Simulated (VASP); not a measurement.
# MnO (Fm-3m) in VASP: a series of runs, part 2 of 2

VASP 6.6.1. The steps go on from the part before.

## Step 4: Single point, PBE, collinear spin, ferromagnetic start

This run uses another cell than the first one, of 10.93 Å³/atom.

INCAR

```
PREC = Accurate ; ENCUT = 600
EDIFF = 1E-6 ; ISMEAR = -1
SIGMA = 0.1 ; LREAL = F
LASPH = T ; NELM = 200
ALGO = Normal ; ISIF = 2
LWAVE = F ; LCHARG = F
ISPIN = 2 ; MAGMOM = 5.2 0
LORBIT = 11 ; LMAXMIX = 4
GGA = PE ; NBANDS = 20
GGA_COMPAT = F
```

KPOINTS

```
regular mesh
0
Gamma
  8 8 8
```

POSCAR

```
MnO
1.0
    0.0000000000      2.2191689359      2.2191689359
    2.2191689359      0.0000000000      2.2191689359
    2.2191689359      2.2191689359      0.0000000000
Mn O
1 1
Direct
    0.0000000000      0.0000000000      0.0000000000
    0.5000000000      0.5000000000      0.5000000000
```

Potentials or basis: VASP PAW PBE potentials, release 64 (Mn_pv, O).

Started as:

```sh
> cat potpaw_PBE.64/Mn_pv/POTCAR potpaw_PBE.64/O/POTCAR > POTCAR
> mpirun -np 1 vasp_std > vasp.out
```

OUTCAR:

```text
PREC = Accurate
   ENCUT = 600
   EDIFF = 1E-6
   ISMEAR = -1
   LREAL = F
   LASPH = T
   NELM = 200
   ISIF = 2
   ISPIN = 2
   LORBIT = 11
   GGA = PE

 ion  position               nearest neighbor table
   1  0.000  0.000  0.000-   2 2.22   2 2.22   2 2.22   2 2.22   2 2.22   2 2.22
   2  0.500  0.500  0.500-   1 2.22   1 2.22   1 2.22   1 2.22   1 2.22   1 2.22

  LATTYP: Found a face centered cubic cell.
 ALAT       =     4.4383378718

  Lattice vectors:

 A1 = (   0.0000000000,   2.2191689359,   2.2191689359)
 A2 = (   2.2191689359,   0.0000000000,   2.2191689359)
 A3 = (   2.2191689359,   2.2191689359,   0.0000000000)

Analysis of symmetry for initial positions (statically):
=====================================================================
 Subroutine PRICEL returns:
 Original cell was already a primitive cell.

 Routine SETGRP: Setting up the symmetry group for a
 face centered cubic supercell.

[... 750 lines left out ...]
      4     -12.2856      1.00000
      5       4.2006      1.00000
      6       4.2006      1.00000
[... 541 lines left out ...]
     19      32.6876      0.00000
     20      33.0725      0.00000

 [... further k-points ...]

------------------------ aborting loop because EDIFF is reached ----------------------------------------

  FORCE on cell =-STRESS in cart. coord.  units (eV):
  Direction    XX          YY          ZZ          XY          YZ          ZX
  --------------------------------------------------------------------------------------
  -------------------------------------------------------------------------------------
  Total       -0.0015413     -0.0015413     -0.0015413      0.0000000      0.0000000     -0.0000000
  in kB       -0.1129797     -0.1129797     -0.1129797      0.0000000      0.0000000     -0.0000000
  external PRESSURE =      -0.1129797 kB  Pullay stress =       0.0000000 kB

 VOLUME and BASIS-vectors are now :
 -----------------------------------------------------------------------------
  energy-cutoff  :      600.00
  volume of cell :       21.86
      direct lattice vectors                 reciprocal lattice vectors
     0.000000000  2.219168936  2.219168936    -0.225309571  0.225309571  0.225309571
     2.219168936  0.000000000  2.219168936     0.225309571 -0.225309571  0.225309571
     2.219168936  2.219168936  0.000000000     0.225309571  0.225309571 -0.225309571

 POSITION                                       TOTAL-FORCE (eV/Angst)
 -----------------------------------------------------------------------------------
      0.00000      0.00000      0.00000        -0.000000     -0.000000     -0.000000
      2.21917      2.21917      2.21917         0.000000      0.000000      0.000000
 -----------------------------------------------------------------------------------
    total drift:                                0.000000      0.000000      0.000000

  FREE ENERGIE OF THE ION-ELECTRON SYSTEM (eV)
  ---------------------------------------------------
  free  energy   TOTEN  =       -16.4193800330 eV

  energy  without entropy=      -16.3908255409  energy(sigma->0) =      -16.40510279

 total charge

# of ion       s       p       d       tot
------------------------------------------
    1        0.203   6.177   4.980  11.360
    2        1.558   3.417   0.000   4.975
--------------------------------------------------
tot          1.761   9.594   4.980  16.335

 magnetization (x)

# of ion       s       p       d       tot
------------------------------------------
    1        0.034   0.026   4.245   4.304
    2        0.030   0.167   0.000   0.197
--------------------------------------------------
tot          0.064   0.192   4.245   4.501
```

OSZICAR:

```text
N       E                     dE             d eps       ncg     rms          rms(c)
DAV:   1     0.184879094745E+03    0.18488E+03   -0.11475E+04  2320   0.125E+03
DAV:   2    -0.907639399813E+01   -0.19396E+03   -0.17933E+03  2368   0.352E+02
DAV:   3    -0.186727327036E+02   -0.95963E+01   -0.94943E+01  2600   0.831E+01
DAV:   4    -0.187466602967E+02   -0.73928E-01   -0.73911E-01  2636   0.746E+00
DAV:   5    -0.187472953123E+02   -0.63502E-03   -0.63501E-03  2584   0.695E-01    0.145E+01
DAV:   6    -0.165808482778E+02    0.21664E+01   -0.85961E+00  3088   0.312E+01    0.113E+01
DAV:   7    -0.164329095640E+02    0.14794E+00   -0.10553E+00  2720   0.135E+01    0.721E+00
DAV:   8    -0.164255574019E+02    0.73522E-02   -0.11304E-01  2540   0.258E+00    0.433E+00
DAV:   9    -0.164171099127E+02    0.84475E-02   -0.20710E-02  2492   0.165E+00    0.102E+00
DAV:  10    -0.164194103653E+02   -0.23005E-02   -0.54013E-03  2488   0.771E-01    0.291E-01
DAV:  11    -0.164193519148E+02    0.58451E-04   -0.27730E-04  2660   0.160E-01    0.559E-02
DAV:  12    -0.164193696310E+02   -0.17716E-04   -0.49222E-05  2556   0.546E-02    0.322E-02
DAV:  13    -0.164193749027E+02   -0.52716E-05   -0.56964E-06  2660   0.215E-02    0.274E-02
DAV:  14    -0.164193799770E+02   -0.50743E-05   -0.26076E-06  2500   0.143E-02    0.357E-03
DAV:  15    -0.164193800330E+02   -0.56039E-07   -0.13307E-07  1344   0.307E-03
   1 F= -.16419380E+02 E0= -.16405103E+02  d E =-.285545E-01  mag=     4.7331
```

stdout:

```text
POSCAR found type information on POSCAR MnO
 POSCAR found :  2 types and       2 ions
 scaLAPACK will be used
 LDA part: xc-table for (Slater+PW92), standard interpolation
 POSCAR, INCAR and KPOINTS ok, starting setup
 FFT: planning ... GRIDC
 FFT: planning ... GRID_SOFT
 FFT: planning ... GRID
 WAVECAR not read
 entering main loop
```

Wall time 46 s (1 thread of Intel Xeon 8481C, shared host); peak memory 0.18 GiB.

What came out:

```
Free energy                                           : -16.4194 eV
Pressure                                              : 0.0 GPa
Net moment                                            : 4.73 μB per cell
Site moments                                          : Mn +4.30; O +0.20 μB
Valence electrons inside the program's atomic spheres : Mn 11.36; O 4.97
```

Caveat: a cell with one magnetic atom can't hold antiferromagnetic order, which such compounds often take; semilocal functionals often make such compounds metallic where correlation or magnetic order opens a gap, which also shifts bond lengths. With open d or f shells a metallic result of PBE can be an artefact of self-interaction; +U or a hybrid may open a gap.

## Step 5: Overview

```csv
level,cell,gap on the mesh (eV),pressure (GPa),moment (μB)
PBE+D3(BJ),"a = 3.149 Å, angles 60.0°, 2 atoms",none,0.0,4.76
revPBE+D3(BJ),"a = 3.150 Å, angles 60.0°, 2 atoms",none,0.0,4.81
PBE,"a = 3.138 Å, angles 60.0°, 2 atoms",none,0.0,4.73
```

Alike in all rows: task single point; potentials or basis VASP PAW PBE potentials, release 64 (Mn_pv, O); spin collinear, ferromagnetic start; k mesh 8 × 8 × 8; cutoff (eV) 600; smearing fermi-dirac 0.1 eV.

Caveats: a cell with one magnetic atom can't hold antiferromagnetic order, which such compounds often take; semilocal functionals often make such compounds metallic where correlation or magnetic order opens a gap, which also shifts bond lengths; the PAW data sets were made with another functional, which shifts forces and pressure a little (at least some runs).

Total energies depend on the potentials used, so only differences within one code and one set of settings carry meaning.
